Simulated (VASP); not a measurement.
# Rb2BrF3 (P-4m2) in VASP: single point with PBE

Aim: the single point of Rb2BrF3 with PBE.

All numbers are computed with VASP 6.6.1; they aren't measurements. Logs are shortened: lines on timing, memory, paths and dates and some standing lists are left out, and cuts for length are marked.

### 1 The cell of the first run

It takes space group P-4m2 (No. 115, tetragonal). Conventional cell: a = 4.269 Å, b = 4.269 Å, c = 8.751 Å, α = 90.00°, β = 90.00°, γ = 90.00°. Within 3.5 Å of Rb (site symmetry 2mm) lie 6 F at 2.69 to 3.47 Å and 2 Br at 3.47 Å. Within 4.0 Å of Br (site symmetry -4m2) lie 4 F at 3.02 Å and 4 Rb at 3.47 Å. Within 3.5 Å of F (site symmetry -4m2) lie 4 Rb at 2.69 Å and 4 F at 3.02 Å. Within 3.5 Å of F (site symmetry -4m2) lie 4 Rb at 2.69 Å and 4 F at 3.02 Å. F (site symmetry -4m2) has 4 Br at 3.02 Å and 4 Rb at 3.47 Å within 4.0 Å.

The cell was generated, and may not be a known phase.

### 2 Single point, PBE

Contents of INCAR:

```
ALGO = Normal
EDIFF = 1E-6
ENCUT = 600
GGA = PE
GGA_COMPAT = False
ISIF = 2
ISMEAR = 0
LASPH = True
LCHARG = False
LREAL = False
LWAVE = False
NBANDS = 32
NELM = 120
PREC = Accurate
SIGMA = 0.2
```

Contents of KPOINTS:

```
k-points
0
Gamma
  3 3 3
```

Contents of POSCAR:

```
Rb2BrF3
1.0
    4.2686463561      0.0000000000      0.0000000000
    0.0000000000      4.2686463561      0.0000000000
    0.0000000000      0.0000000000      8.7511188177
Rb Br F
2 1 3
Direct
    0.0000000000      0.5000000000      0.1872548685
    0.5000000000      0.0000000000      0.8127451315
    0.0000000000      0.0000000000      0.5000000000
    0.5000000000      0.5000000000      0.0000000000
    0.0000000000      0.0000000000      0.0000000000
    0.5000000000      0.5000000000      0.5000000000
```

Potentials or basis: VASP PAW PBE potentials, release 64 (Rb_sv, Br, F).

Command:

```sh
> cat potpaw_PBE.64/Rb_sv/POTCAR potpaw_PBE.64/Br/POTCAR potpaw_PBE.64/F/POTCAR > POTCAR
> mpirun -np 1 vasp_std > vasp.out
```

OUTCAR:

```text
EDIFF = 1E-6
   ENCUT = 600
   GGA = PE
   ISIF = 2
   ISMEAR = 0
   LASPH = True
   LREAL = False
   NELM = 120
   PREC = Accurate

 ion  position               nearest neighbor table
   1  0.000  0.500  0.187-   4 2.69   5 2.69   5 2.69   4 2.69   3 3.47   3 3.47   6 3.47   6 3.47
                             2 4.46   2 4.46   2 4.46   2 4.46
   2  0.500  0.000  0.813-   4 2.69   5 2.69   4 2.69   5 2.69   3 3.47   6 3.47   3 3.47   6 3.47
                             1 4.46   1 4.46   1 4.46   1 4.46
   3  0.000  0.000  0.500-   1 3.47   2 3.47   1 3.47   2 3.47
   4  0.500  0.500  0.000-   1 2.69   2 2.69   2 2.69   1 2.69
   5  0.000  0.000  0.000-   1 2.69   2 2.69   1 2.69   2 2.69
   6  0.500  0.500  0.500-   1 3.47   2 3.47   2 3.47   1 3.47

  LATTYP: Found a simple tetragonal cell.
 ALAT       =     4.2686463561
 C/A-ratio  =     2.0500922512

  Lattice vectors:

 A1 = (   4.2686463561,   0.0000000000,   0.0000000000)
 A2 = (   0.0000000000,   4.2686463561,   0.0000000000)
 A3 = (   0.0000000000,   0.0000000000,   8.7511188177)

Analysis of symmetry for initial positions (statically):
=====================================================================
 Subroutine PRICEL returns:
 Original cell was already a primitive cell.

 Routine SETGRP: Setting up the symmetry group for a
 simple tetragonal supercell.

 Subroutine GETGRP returns: Found  8 space group operations
 (whereof  8 operations were pure point group operations)
 out of a pool of 16 trial point group operations.

The static configuration has the point symmetry D_2d.

Analysis of symmetry for dynamics (positions and initial velocities):
=====================================================================
 Subroutine PRICEL returns:
 Original cell was already a primitive cell.

 Routine SETGRP: Setting up the symmetry group for a
 simple tetragonal supercell.

 Subroutine GETGRP returns: Found  8 space group operations
 (whereof  8 operations were pure point group operations)
 out of a pool of 16 trial point group operations.

The dynamic configuration has the point symmetry D_2d.

 Subroutine INISYM returns: Found  8 space group operations
 (whereof  8 operations are pure point group operations),
 and found     1 'primitive' translations

----------------------------------------------------------------------------------------

                                     Primitive cell

  volume of cell :     159.4571

  direct lattice vectors                    reciprocal lattice vectors
     4.268646356  0.000000000  0.000000000     0.234266303  0.000000000  0.000000000
     0.000000000  4.268646356  0.000000000     0.000000000  0.234266303  0.000000000
     0.000000000  0.000000000  8.751118818     0.000000000  0.000000000  0.114271103

  length of vectors
     4.268646356  4.268646356  8.751118818     0.234266303  0.234266303  0.114271103

  position of ions in fractional coordinates (direct lattice)
     0.000000000  0.500000000  0.187254868
     0.500000000  0.000000000  0.812745132
     0.000000000  0.000000000  0.500000000
     0.500000000  0.500000000  0.000000000
     0.000000000  0.000000000  0.000000000
     0.500000000  0.500000000  0.500000000

  ion indices of the primitive-cell ions
   primitive index   ion index
                 1           1
                 2           2
                 3           3
                 4           4
                 5           5
                 6           6

----------------------------------------------------------------------------------------

 KPOINTS: k-points

Automatic generation of k-mesh.
 Grid dimensions read from file:
 generate k-points for:    3    3    3

 Generating k-lattice:

  Cartesian coordinates                     Fractional coordinates (reciprocal lattice)
     0.078088768  0.000000000  0.000000000     0.333333333  0.000000000  0.000000000
     0.000000000  0.078088768  0.000000000     0.000000000  0.333333333  0.000000000
     0.000000000  0.000000000  0.038090368     0.000000000  0.000000000  0.333333333

  Length of vectors
     0.078088768  0.078088768  0.038090368

  Shift w.r.t. Gamma in fractional coordinates (k-lattice)
     0.000000000  0.000000000  0.000000000

 Subroutine IBZKPT returns following result:
 ===========================================

 Found      6 irreducible k-points:

 Following reciprocal coordinates:
            Coordinates               Weight
  0.000000  0.000000  0.000000      1.000000
  0.333333  0.000000  0.000000      4.000000
  0.333333  0.333333  0.000000      4.000000
  0.000000  0.000000  0.333333      2.000000
  0.333333  0.000000  0.333333      8.000000
  0.333333  0.333333  0.333333      8.000000
   k-points           NKPTS =      6   k-points in BZ     NKDIM =      6   number of bands    NBANDS=     32
   number of dos      NEDOS =    301   number of ions     NIONS =      6
   total plane-waves  NPLWV =  90720
   dimension x,y,z NGX =    36 NGY =   36 NGZ =   70
   dimension x,y,z NGXF=    72 NGYF=   72 NGZF=  140
   ions per type =               2   1   3
   NGX,Y,Z   is equivalent  to a cutoff of  14.02, 14.02, 13.30 a.u.
   NGXF,Y,Z  is equivalent  to a cutoff of  28.04, 28.04, 26.60 a.u.
 SYSTEM =  unknown system
   PREC   = accura    normal or accurate (medium, high low for compatibility)
   ISTART =      0    job   : 0-new  1-cont  2-samecut
   ICHARG =      2    charge: 1-file 2-atom 10-const
   ISPIN  =      1    spin polarized calculation?
   LNONCOLLINEAR =      F non collinear calculations
   LSORBIT =      F    spin-orbit coupling
   LASPH  =      T    aspherical Exc in radial PAW
   ENCUT  =  600.0 eV  44.10 Ry    6.64 a.u.   8.53  8.53 17.48*2*pi/ulx,y,z
   NELM   =    120;   NELMIN=  2; NELMDL= -5     # of ELM steps
   EDIFF  = 0.1E-05   stopping-criterion for ELM
   LREAL  =      F    real-space projection
   EDIFFG = 0.1E-04   stopping-criterion for IOM
   NSW    =      0    number of steps for IOM
   IBRION =     -1    ionic relax: 0-MD 1-quasi-New 2-CG
   NFREE  =      0    steps in history (QN), initial steepest desc. (CG)
   ISIF   =      2    stress and relaxation
   ISYM   =      2    0-nonsym 1-usesym 2-fastsym
   POTIM  = 0.5000    time-step for ionic-motion
   TEBEG  =    0.0;   TEEND  =   0.0 temperature during run
   PSTRESS=    0.0 pullay stress
   NELECT =      46.0000    total number of electrons
   NUPDOWN=      -1.0000    fix difference up-down
   EMIN   =  10.00;   EMAX   =-10.00  energy-range for DOS
   EFERMI =   0.00;   METHOD = LEGACY
   ISMEAR =     0;   SIGMA  =   0.20  broadening in eV -4-tet -1-fermi 0-gaus
   EFERMI_NEDOS =   21; number of points for ismear=-14 and -15
   IALGO  =     38    algorithm
   IMIX   =      4    mixing-type and parameters
     AMIX     =   0.40;   BMIX     =  1.00
     AMIX_MAG =   1.60;   BMIX_MAG =  1.00
  volume/ion in A,a.u.               =      26.58       179.34
  Fermi-wavevector in a.u.,A,eV,Ry     =   1.081715  2.044145 15.920273  1.170107
  Thomas-Fermi vector in A             =   2.217738
   LORBIT       =      0    0 simple, 1 ext, 2 COOP (PROOUT), +10 PAW based schemes
   GGA     = PE    functional components
   LHFCALC =     F    Hartree Fock is set to
   AEXX    =    0.0000 exact exchange contribution
   IVDW    =     0    specifies the selected vdW correction
   LEPSILON=     F    determine dielectric tensor
   LRPA    =     F    only Hartree local field effects (RPA)
 non-spin polarized calculation
 Gauss-broadening in eV      SIGMA  =   0.20
  energy-cutoff  :      600.00
  volume of cell :      159.46
 maximum number of plane-waves:      5346
 NGX is ok and might be reduce to    36

 number of electron      46.0000006 magnetization

 Free energy of the ion-electron system (eV)
  ---------------------------------------------------
  ext. energy  EPLUGINS =         0.00000000
  ---------------------------------------------------
  free energy    TOTEN  =       -18.33474130 eV

  energy without entropy =      -18.18707659  energy(sigma->0) =      -18.26090895

 E-fermi :  -3.0787     XC(G=0):  -7.4780

 val. band max:       -3.1091317704   @ k =   0.3333   0.3333   0.0000
 cond. band min:      -2.8341347830   @ k =   0.0000   0.0000   0.0000
 fundamental gap:      0.2749969875
 Fermi energy:        -3.0786880105

 k-point     1 :       0.0000    0.0000    0.0000
  band No.  band energies     occupation
      1     -25.9423      2.00000
      2     -25.8684      2.00000
      3     -22.9058      2.00000
      4     -22.2365      2.00000
      5     -22.0638      2.00000
      6     -16.1162      2.00000
[... 24 lines left out ...]
     31       7.8241      0.00000
     32       7.9916      0.00000

 k-point     2 :       0.3333    0.0000    0.0000
  band No.  band energies     occupation
      1     -25.9028      2.00000
      2     -25.8656      2.00000
      3     -22.8972      2.00000
      4     -22.2166      2.00000
      5     -22.1292      2.00000
      6     -16.1105      2.00000
[... 24 lines left out ...]
     31       7.8090      0.00000
     32       7.9263      0.00000

 k-point     3 :       0.3333    0.3333    0.0000
  band No.  band energies     occupation
      1     -25.8726      2.00000
      2     -25.8539      2.00000
      3     -22.8918      2.00000
      4     -22.2171      2.00000
      5     -22.1708      2.00000
      6     -16.0728      2.00000
[... 24 lines left out ...]
     31       7.6019      0.00000
     32       8.2570      0.00000

 k-point     4 :       0.0000    0.0000    0.3333
  band No.  band energies     occupation
      1     -25.9415      2.00000
      2     -25.8692      2.00000
      3     -22.9056      2.00000
      4     -22.2367      2.00000
      5     -22.0638      2.00000
      6     -16.1164      2.00000
[... 24 lines left out ...]
     31       7.8152      0.00000
     32       7.8152      0.00000

 k-point     5 :       0.3333    0.0000    0.3333
  band No.  band energies     occupation
      1     -25.9024      2.00000
      2     -25.8660      2.00000
      3     -22.8972      2.00000
      4     -22.2166      2.00000
      5     -22.1292      2.00000
      6     -16.1105      2.00000
[... 24 lines left out ...]
     31       7.6543      0.00000
     32       8.0622      0.00000

 k-point     6 :       0.3333    0.3333    0.3333
  band No.  band energies     occupation
      1     -25.8724      2.00000
      2     -25.8541      2.00000
      3     -22.8918      2.00000
      4     -22.2171      2.00000
      5     -22.1708      2.00000
      6     -16.0728      2.00000
[... 24 lines left out ...]
     31       7.6773      0.00000
     32       8.0517      0.00000

------------------------ aborting loop because EDIFF is reached ----------------------------------------

  FORCE on cell =-STRESS in cart. coord.  units (eV):
  Direction    XX          YY          ZZ          XY          YZ          ZX
  --------------------------------------------------------------------------------------
  -------------------------------------------------------------------------------------
  Total       -0.2134712     -0.2134712      0.7322036      0.0000000     -0.0000000      0.0000000
  in kB       -2.1448945     -2.1448945      7.3569616      0.0000000     -0.0000000      0.0000000
  external PRESSURE =       1.0223909 kB  Pullay stress =       0.0000000 kB

 VOLUME and BASIS-vectors are now :
 -----------------------------------------------------------------------------
  energy-cutoff  :      600.00
  volume of cell :      159.46
      direct lattice vectors                 reciprocal lattice vectors
     4.268646356  0.000000000  0.000000000     0.234266303  0.000000000  0.000000000
     0.000000000  4.268646356  0.000000000     0.000000000  0.234266303  0.000000000
     0.000000000  0.000000000  8.751118818     0.000000000  0.000000000  0.114271103

 POSITION                                       TOTAL-FORCE (eV/Angst)
 -----------------------------------------------------------------------------------
      0.00000      2.13432      1.63869         0.000000      0.000000     -0.007265
      2.13432      0.00000      7.11243         0.000000      0.000000      0.007265
      0.00000      0.00000      4.37556        -0.000000      0.000000      0.000000
      2.13432      2.13432      0.00000         0.000000     -0.000000      0.000000
      0.00000      0.00000      0.00000        -0.000000      0.000000      0.000000
      2.13432      2.13432      4.37556         0.000000      0.000000      0.000000
 -----------------------------------------------------------------------------------
    total drift:                                0.000000      0.000000     -0.000000

  FREE ENERGIE OF THE ION-ELECTRON SYSTEM (eV)
  ---------------------------------------------------
  free  energy   TOTEN  =       -18.3347413011 eV

  energy  without entropy=      -18.1870765895  energy(sigma->0) =      -18.26090895
```

Run time: 62 s. Hardware: 1 thread of Intel Xeon (Emerald Rapids), shared host; peak memory 0.29 GiB.

Results:

| Property | Result |
| --- | --- |
| Free energy | -18.3347 eV |
| Pressure | 0.1 GPa |
| Largest force | 0.007 eV/Å |
| Band gap on the k mesh | zero (bands 23 and 24 overlap by 0.42 eV) |

Forces in eV/Å, atoms in the order of the input:
```
Rb   0.000  0.000 -0.007
Rb   0.000  0.000  0.007
Br   0.000  0.000  0.000
F    0.000  0.000  0.000
F    0.000  0.000  0.000
F    0.000  0.000  0.000
```

Caveat: the k points lie up to 0.49 Å⁻¹ apart.

The gap in the log of VASP goes by the Fermi energy; the results here count the filled bands.